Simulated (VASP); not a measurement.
Write the native input for VASP 6.6.1 that does the following.

```
Task                   : single point
Functional             : PBEsol
Potentials or basis    : VASP PAW PBE potentials, release 64 (Au)
Cutoff                 : 520 eV
k mesh                 : 18 × 18 × 10
Occupations            : gaussian, width 0.15 eV
Spin                   : no spin polarisation
Dipole correction      : no
Further INCAR settings : ALGO = Fast; EDIFF = 1e-06; NBANDS = 18
```

The structure of Au lies in POSCAR:

```
Au
1.0
    3.0449983310      0.0000000000      0.0000000000
   -1.5224991655      2.6370459091      0.0000000000
    0.0000000000      0.0000000000      5.0020000000
Au
2
Direct
    0.3333333333      0.6666666667      0.7500000000
    0.6666666667      0.3333333333      0.2500000000
```

This isn't the form of Au at room conditions, which is fcc.

This cell differs from its parent crystal: strain +0.050 along x and y, +0.025 along z.

One way to write it, as run:

INCAR

```
ALGO = Fast
EDIFF = 1E-6
ENCUT = 520
GGA = PS
ISIF = 2
ISMEAR = 0
LASPH = True
LCHARG = False
LREAL = False
LWAVE = False
NBANDS = 18
NELM = 80
PREC = Accurate
SIGMA = 0.15
```

KPOINTS

```
k-points
0
Gamma
  18 18 10
```

Potentials or basis: VASP PAW PBE potentials, release 64 (Au).

Launch:

```bash
$ cat potpaw_PBE.64/Au/POTCAR > POTCAR
$ mpirun -np 1 vasp_std > vasp.out
```

It gave:

```yaml
Pressure: -17.6 GPa
Band_gap_on_the_k_mesh: zero (bands 11 and 12 overlap by 5.76 eV)
```

Caveat: the cell differs from its parent crystal (strain +0.050 along x and y, +0.025 along z); the cell stands under tension; the PAW data sets were made with another functional, which shifts forces and pressure a little; spin-orbit coupling is left out, which moves the levels of the heavy elements.

Wall time 2 min on 1 thread of AMD EPYC 7R13 Processor (Zen 3) (shared host), peak memory 0.22 GiB.
